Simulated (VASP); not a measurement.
# AlMoW3 (P-6m2) in VASP: single point with PBE

Aim: the single point of AlMoW3 with PBE.

Everything below comes from runs of VASP 6.6.1. Logs are shortened: lines on timing, memory, paths and dates and some standing lists are left out, and cuts for length are marked.

## Step 1: The cell of the first run

The structure is hexagonal, space group P-6m2 (No. 187). Conventional cell: a = 6.037 Å, b = 6.037 Å, c = 3.116 Å, α = 90.00°, β = 90.00°, γ = 120.00°. Within 4.0 Å of Al (site symmetry -6m2) lie 6 W at 3.03 Å and 2 Al at 3.12 Å and 6 Mo at 3.82 Å. Within 3.4 Å of Mo (site symmetry -6m2) lie 6 W at 2.55 Å and 2 Mo at 3.12 Å. W (site symmetry mm2) has 2 Mo at 2.55 Å and 6 W at 2.55 to 3.49 Å and 2 Al at 3.03 Å within 3.5 Å.

The cell was generated, and may not be a known phase.

## Step 2: Single point, PBE

Input file INCAR:

```
SYSTEM = AlMoW3
PREC = Accurate
ENCUT = 500
EDIFF = 1E-6
ISMEAR = 0
SIGMA = 0.2
LREAL = .FALSE.
LASPH = .TRUE.
NELM = 120
ALGO = Normal
ISIF = 2
LWAVE = .FALSE.
LCHARG = .FALSE.
GGA = PE
NBANDS = 38
GGA_COMPAT = .FALSE.
```

Input file KPOINTS:

```
regular mesh
0
G
  4 4 4
  0 0 0
```

Input file POSCAR:

```
AlMoW3
1.0
    6.0366235963     -0.0000000038      0.0000000000
   -3.0183117949      5.2278693894      0.0000000000
    0.0000000000      0.0000000000      3.1157826606
Al Mo W
1 1 3
Direct
    0.0000000000      0.0000000000      0.5000000000
    0.6666666667      0.3333333333      0.0000000000
    0.4740042587      0.5259957413      0.5000000000
    0.4740042587      0.9480085175      0.5000000000
    0.0519914825      0.5259957413      0.5000000000
```

Potentials or basis: VASP PAW PBE potentials, release 64 (Al, Mo_sv, W_sv).

On the command line:

```sh
$ cat potpaw_PBE.64/Al/POTCAR potpaw_PBE.64/Mo_sv/POTCAR potpaw_PBE.64/W_sv/POTCAR > POTCAR
$ mpirun -np 1 vasp_std > vasp.out
```

OUTCAR:

```text
SYSTEM = AlMoW3
   PREC = Accurate
   ENCUT = 500
   EDIFF = 1E-6
   ISMEAR = 0
   LREAL = .FALSE.
   LASPH = .TRUE.
   NELM = 120
   ISIF = 2
   GGA = PE

 ion  position               nearest neighbor table
   1  0.000  0.000  0.500-   4 3.03   5 3.03   3 3.03   3 3.03   4 3.03   5 3.03
   2  0.667  0.333  0.000-   5 2.55   5 2.55   4 2.55   4 2.55   3 2.55   3 2.55
   3  0.474  0.526  0.500-   2 2.55   2 2.55   5 2.55   4 2.55   1 3.03   1 3.03   5 3.49   4 3.49

   4  0.474  0.948  0.500-   2 2.55   2 2.55   5 2.55   3 2.55   1 3.03   1 3.03   5 3.49   3 3.49

   5  0.052  0.526  0.500-   2 2.55   2 2.55   4 2.55   3 2.55   1 3.03   1 3.03   4 3.49   3 3.49

  LATTYP: Found a hexagonal cell.
 ALAT       =     6.0366235963
 C/A-ratio  =     0.5161465861

  Lattice vectors:

 A1 = (   6.0366235963,  -0.0000000038,   0.0000000000)
 A2 = (  -3.0183117949,   5.2278693894,   0.0000000000)
 A3 = (   0.0000000000,   0.0000000000,   3.1157826606)

Analysis of symmetry for initial positions (statically):
=====================================================================
 Subroutine PRICEL returns:
 Original cell was already a primitive cell.

 Routine SETGRP: Setting up the symmetry group for a
 hexagonal supercell.

 Subroutine GETGRP returns: Found 12 space group operations
 (whereof 12 operations were pure point group operations)
 out of a pool of 24 trial point group operations.

The static configuration has the point symmetry D_3h.

Analysis of symmetry for dynamics (positions and initial velocities):
=====================================================================
 Subroutine PRICEL returns:
 Original cell was already a primitive cell.

 Routine SETGRP: Setting up the symmetry group for a
 hexagonal supercell.

 Subroutine GETGRP returns: Found 12 space group operations
 (whereof 12 operations were pure point group operations)
 out of a pool of 24 trial point group operations.

The dynamic configuration has the point symmetry D_3h.

 Subroutine INISYM returns: Found 12 space group operations
 (whereof 12 operations are pure point group operations),
 and found     1 'primitive' translations

----------------------------------------------------------------------------------------

                                     Primitive cell

  volume of cell :      98.3300

  direct lattice vectors                    reciprocal lattice vectors
     6.036623596 -0.000000004  0.000000000     0.165655517  0.095641257  0.000000000
    -3.018311795  5.227869389  0.000000000     0.000000000  0.191282514  0.000000000
     0.000000000  0.000000000  3.115782661     0.000000000  0.000000000  0.320946648

  length of vectors
     6.036623596  6.036623596  3.115782661     0.191282514  0.191282514  0.320946648

  position of ions in fractional coordinates (direct lattice)
     0.000000000  0.000000000  0.500000000
     0.666666667  0.333333333  0.000000000
     0.474004259  0.525995741  0.500000000
     0.474004259  0.948008517  0.500000000
     0.051991483  0.525995741  0.500000000

  ion indices of the primitive-cell ions
   primitive index   ion index
                 1           1
                 2           2
                 3           3
                 4           4
                 5           5

----------------------------------------------------------------------------------------

 KPOINTS: regular mesh

Automatic generation of k-mesh.
 Grid dimensions read from file:
 generate k-points for:    4    4    4

 Generating k-lattice:

  Cartesian coordinates                     Fractional coordinates (reciprocal lattice)
     0.041413879  0.023910314  0.000000000     0.250000000  0.000000000  0.000000000
     0.000000000  0.047820629  0.000000000     0.000000000  0.250000000  0.000000000
     0.000000000  0.000000000  0.080236662     0.000000000  0.000000000  0.250000000

  Length of vectors
     0.047820629  0.047820629  0.080236662

  Shift w.r.t. Gamma in fractional coordinates (k-lattice)
     0.000000000  0.000000000  0.000000000

 Subroutine IBZKPT returns following result:
 ===========================================

 Found     12 irreducible k-points:

 Following reciprocal coordinates:
            Coordinates               Weight
  0.000000  0.000000  0.000000      1.000000
  0.250000 -0.000000  0.000000      6.000000
  0.500000 -0.000000  0.000000      3.000000
  0.250000  0.250000  0.000000      6.000000
  0.000000  0.000000  0.250000      2.000000
  0.250000 -0.000000  0.250000     12.000000
  0.500000 -0.000000  0.250000      6.000000
  0.250000  0.250000  0.250000     12.000000
  0.000000  0.000000  0.500000      1.000000
  0.250000 -0.000000  0.500000      6.000000
  0.500000 -0.000000  0.500000      3.000000
  0.250000  0.250000  0.500000      6.000000
   k-points           NKPTS =     12   k-points in BZ     NKDIM =     12   number of bands    NBANDS=     38
   number of dos      NEDOS =    301   number of ions     NIONS =      5
   total plane-waves  NPLWV =  55296
   dimension x,y,z NGX =    48 NGY =   48 NGZ =   24
   dimension x,y,z NGXF=    96 NGYF=   96 NGZF=   48
   ions per type =               1   1   3
   NGX,Y,Z   is equivalent  to a cutoff of  13.22, 13.22, 12.81 a.u.
   NGXF,Y,Z  is equivalent  to a cutoff of  26.44, 26.44, 25.61 a.u.
 SYSTEM =  AlMoW3
   PREC   = accura    normal or accurate (medium, high low for compatibility)
   ISTART =      0    job   : 0-new  1-cont  2-samecut
   ICHARG =      2    charge: 1-file 2-atom 10-const
   ISPIN  =      1    spin polarized calculation?
   LNONCOLLINEAR =      F non collinear calculations
   LSORBIT =      F    spin-orbit coupling
   LASPH  =      T    aspherical Exc in radial PAW
   ENCUT  =  500.0 eV  36.75 Ry    6.06 a.u.  11.01 11.01  5.68*2*pi/ulx,y,z
   NELM   =    120;   NELMIN=  2; NELMDL= -5     # of ELM steps
   EDIFF  = 0.1E-05   stopping-criterion for ELM
   LREAL  =      F    real-space projection
   EDIFFG = 0.1E-04   stopping-criterion for IOM
   NSW    =      0    number of steps for IOM
   IBRION =     -1    ionic relax: 0-MD 1-quasi-New 2-CG
   NFREE  =      0    steps in history (QN), initial steepest desc. (CG)
   ISIF   =      2    stress and relaxation
   ISYM   =      2    0-nonsym 1-usesym 2-fastsym
   POTIM  = 0.5000    time-step for ionic-motion
   TEBEG  =    0.0;   TEEND  =   0.0 temperature during run
   PSTRESS=    0.0 pullay stress
   NELECT =      59.0000    total number of electrons
   NUPDOWN=      -1.0000    fix difference up-down
   EMIN   =  10.00;   EMAX   =-10.00  energy-range for DOS
   EFERMI =   0.00;   METHOD = LEGACY
   ISMEAR =     0;   SIGMA  =   0.20  broadening in eV -4-tet -1-fermi 0-gaus
   EFERMI_NEDOS =   21; number of points for ismear=-14 and -15
   IALGO  =     38    algorithm
   IMIX   =      4    mixing-type and parameters
     AMIX     =   0.40;   BMIX     =  1.00
     AMIX_MAG =   1.60;   BMIX_MAG =  1.00
  volume/ion in A,a.u.               =      19.67       132.71
  Fermi-wavevector in a.u.,A,eV,Ry     =   1.380798  2.609330 25.940913  1.906603
  Thomas-Fermi vector in A             =   2.505642
   LORBIT       =      0    0 simple, 1 ext, 2 COOP (PROOUT), +10 PAW based schemes
   GGA     = PE    functional components
   LHFCALC =     F    Hartree Fock is set to
   AEXX    =    0.0000 exact exchange contribution
   IVDW    =     0    specifies the selected vdW correction
   LEPSILON=     F    determine dielectric tensor
   LRPA    =     F    only Hartree local field effects (RPA)
 non-spin polarized calculation
 Gauss-broadening in eV      SIGMA  =   0.20
  energy-cutoff  :      500.00
  volume of cell :       98.33
 maximum number of plane-waves:      2524
 NGX is ok and might be reduce to    48

 number of electron      59.0000005 magnetization

 Free energy of the ion-electron system (eV)
  ---------------------------------------------------
  ext. energy  EPLUGINS =         0.00000000
  ---------------------------------------------------
  free energy    TOTEN  =       -47.91614833 eV

  energy without entropy =      -47.82602161  energy(sigma->0) =      -47.87108497

 E-fermi :   8.1059     XC(G=0): -11.5865

 val. band max:        8.0353489088   @ k =   0.2500   0.2500   0.5000
 cond. band min:       8.1087514194   @ k =   0.5000  -0.0000   0.2500
 fundamental gap:      0.0734025106
 Fermi energy:         8.1058615413

 k-point     1 :       0.0000    0.0000    0.0000
  band No.  band energies     occupation
      1     -65.8223      2.00000
      2     -65.7140      2.00000
      3     -65.7140      2.00000
      4     -52.3187      2.00000
      5     -30.6817      2.00000
      6     -30.3358      2.00000
[... 30 lines left out ...]
     37      10.2527      0.00000
     38      10.7700      0.00000

 k-point     2 :       0.2500   -0.0000    0.0000
  band No.  band energies     occupation
      1     -65.8211      2.00000
      2     -65.7151      2.00000
      3     -65.7140      2.00000
      4     -52.3186      2.00000
      5     -30.7007      2.00000
      6     -30.3156      2.00000
[... 30 lines left out ...]
     37      10.6407      0.00000
     38      10.9516      0.00000

 k-point     3 :       0.5000   -0.0000    0.0000
  band No.  band energies     occupation
      1     -65.8200      2.00000
      2     -65.7162      2.00000
      3     -65.7139      2.00000
      4     -52.3186      2.00000
      5     -30.7178      2.00000
      6     -30.2975      2.00000
[... 30 lines left out ...]
     37      11.0017      0.00000
[... 289 lines left out ...]
 k-point    11 :       0.5000   -0.0000    0.5000
  band No.  band energies     occupation
      1     -65.8088      2.00000
      2     -65.7049      2.00000
      3     -65.7032      2.00000
      4     -52.2946      2.00000
      5     -30.6523      2.00000
      6     -30.2963      2.00000
[... 30 lines left out ...]
     37      11.6142      0.00000
     38      11.6298      0.00000

 k-point    12 :       0.2500    0.2500    0.5000
  band No.  band energies     occupation
      1     -65.8087      2.00000
      2     -65.7048      2.00000
      3     -65.7032      2.00000
      4     -52.2946      2.00000
      5     -30.6513      2.00000
      6     -30.2942      2.00000
[... 30 lines left out ...]
     37      11.4839      0.00000
     38      11.8824      0.00000

------------------------ aborting loop because EDIFF is reached ----------------------------------------

  FORCE on cell =-STRESS in cart. coord.  units (eV):
  Direction    XX          YY          ZZ          XY          YZ          ZX
  --------------------------------------------------------------------------------------
  -------------------------------------------------------------------------------------
  Total        0.3906565      0.3906565      0.2871750     -0.0000000      0.0000000     -0.0000000
  in kB        6.3653112      6.3653112      4.6791964     -0.0000000      0.0000000     -0.0000000
  external PRESSURE =       5.8032729 kB  Pullay stress =       0.0000000 kB

 VOLUME and BASIS-vectors are now :
 -----------------------------------------------------------------------------
  energy-cutoff  :      500.00
  volume of cell :       98.33
      direct lattice vectors                 reciprocal lattice vectors
     6.036623596 -0.000000004  0.000000000     0.165655517  0.095641257  0.000000000
    -3.018311795  5.227869389  0.000000000     0.000000000  0.191282514  0.000000000
     0.000000000  0.000000000  3.115782661     0.000000000  0.000000000  0.320946648

 POSITION                                       TOTAL-FORCE (eV/Angst)
 -----------------------------------------------------------------------------------
      0.00000      0.00000      1.55789        -0.000000      0.000000     -0.000000
      3.01831      1.74262      0.00000        -0.000000      0.000000     -0.000000
      1.27377      2.74984      1.55789         0.009477     -0.005472      0.000000
      0.00000      4.95606      1.55789         0.000000      0.010943     -0.000000
     -1.27377      2.74984      1.55789        -0.009477     -0.005472      0.000000
 -----------------------------------------------------------------------------------
    total drift:                                0.000000     -0.000000      0.000000

  FREE ENERGIE OF THE ION-ELECTRON SYSTEM (eV)
  ---------------------------------------------------
  free  energy   TOTEN  =       -47.9161483325 eV

  energy  without entropy=      -47.8260216068  energy(sigma->0) =      -47.87108497
```

Run time: 50 s. Hardware: 1 thread of Intel Xeon (Emerald Rapids), shared host; peak memory 0.24 GiB.

What came out:

```yaml
Free_energy: -47.9161 eV
Pressure: 0.6 GPa
Largest_force: 0.011 eV/Å
Band_gap_on_the_k_mesh: zero (an odd number of electrons rules out a gap without spin polarisation)
```

Forces in eV/Å, atoms in the order of the input:
```
Al   0.000  0.000  0.000
Mo   0.000  0.000  0.000
W    0.009 -0.005  0.000
W    0.000  0.011  0.000
W   -0.009 -0.005  0.000
```

Caveat: the k points lie up to 0.50 Å⁻¹ apart, too coarse for converged energies and pressures of a metal; spin-orbit coupling is left out, which moves the levels of the heavy elements.

The gap in the log of VASP goes by the Fermi energy; the results here count the filled bands.